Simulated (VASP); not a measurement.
A run of VASP 6.6.1 is set up as follows.

File INCAR:

```
SYSTEM = Al2Ru
PREC = Accurate
ENCUT = 520
EDIFF = 1E-7
ISMEAR = 0
SIGMA = 0.1
LREAL = .FALSE.
LASPH = .TRUE.
NELM = 80
ALGO = Fast
ISIF = 2
LWAVE = .FALSE.
LCHARG = .FALSE.
GGA = PE
NBANDS = 17
```

File KPOINTS:

```
Automatic mesh
0
G
  8 6 4
  0 0 0
```

Contents of POSCAR:

```
Al2Ru
1.0
    2.2503815900      0.0000000000      0.0000000000
    0.0000000000      3.7298987100      0.0000000000
    0.0000000000      0.0000000000      6.5399671600
Al Ru
2 1
Direct
    0.0000000000      0.5000000000      0.5000000000
    0.0000000000      0.0000000000      0.5000000000
    0.0000000000      0.0000000000      0.0000000000
```

Potentials or basis: VASP PAW PBE potentials, release 64 (Al, Ru_pv).

Command:

```bash
$ cat potpaw_PBE.64/Al/POTCAR potpaw_PBE.64/Ru_pv/POTCAR > POTCAR
$ mpirun -np 1 vasp_std > vasp.out
```

(1) What does it give for the band gap on the k mesh?

(2) Estimate the pressure.

Results:

(1) zero (bands 10 and 11 overlap by 1.84 eV).

(2) 47.9 GPa.

Caveat: the cell stands under pressure.

Cost: the PBE single point behind this (3 atoms in its input) took 41 s (wall time) on one MPI rank of Intel Xeon Platinum 8375C (Ice Lake). The host was shared, so the time is rough.
